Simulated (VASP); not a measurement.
Set up this calculation in VASP 6.6.1, as the native input.

| Property | Result |
| --- | --- |
| Task | single point |
| Functional | BLYP |
| Potentials or basis | VASP PAW PBE potentials, release 64 (As) |
| Cutoff | 500 eV |
| k mesh | 5 × 5 × 5 |
| Occupations | fermi-dirac, width 0.1 eV |
| Spin | no spin polarisation |
| Dipole correction | no |
| Further INCAR settings | ALGO = Normal; EDIFF = 1e-06; NBANDS = 30 |

The structure of As lies in POSCAR:

```
As
1.0
    5.5816227565      0.0000000000      0.0000000000
    0.0000000000      5.5816227565      0.0000000000
    0.0000000000      0.0000000000      5.5816227565
As
8
Direct
    0.0000000000      1.0000000000      0.0000000000
    0.5000000000      0.5000000000      0.5000000000
    0.2500000000      0.0000000000      0.5000000000
    0.7500000000      1.0000000000      0.5000000000
    0.5000000000      0.2500000000      0.0000000000
    0.5000000000      0.7500000000      0.0000000000
    1.0000000000      0.5000000000      0.2500000000
    1.0000000000      0.5000000000      0.7500000000
```

These files were run (other wordings do the same):

INCAR

```
PREC     = Accurate       # precision mode
ENCUT    = 500            # plane-wave cutoff, eV
EDIFF    = 1E-6           # SCF threshold, eV
ISMEAR   = -1             # smearing method
SIGMA    = 0.1            # smearing width, eV
LREAL    = False          # projectors in reciprocal space
LASPH    = True           # aspherical terms in the spheres
NELM     = 120            # most SCF steps
ALGO     = Normal         # electronic algorithm
ISIF     = 2              # what is computed and relaxed
LWAVE    = False          # write WAVECAR
LCHARG   = False          # write CHGCAR
GGA      = B5             # functional
ALDAX    = 1.0          
AGGAX    = 1.0          
AGGAC    = 1.0          
ALDAC    = 0.0          
NBANDS   = 30             # bands
GGA_COMPAT= False
```

KPOINTS

```
regular mesh
0
Gamma
  5 5 5
```

Potentials or basis: VASP PAW PBE potentials, release 64 (As).

The run is started by

```bash
$ cat potpaw_PBE.64/As/POTCAR > POTCAR
$ mpirun -np 1 vasp_std > vasp.out
```

Results of the run:

The pressure is 0.2 GPa and the band gap on the k mesh is zero (bands 20 and 21 overlap by 0.44 eV).

Caveat: the PAW data sets were made with another functional, which shifts forces and pressure a little.

It used 99 s of CPU time on 1 thread of Intel Xeon 8481C, on a shared host.
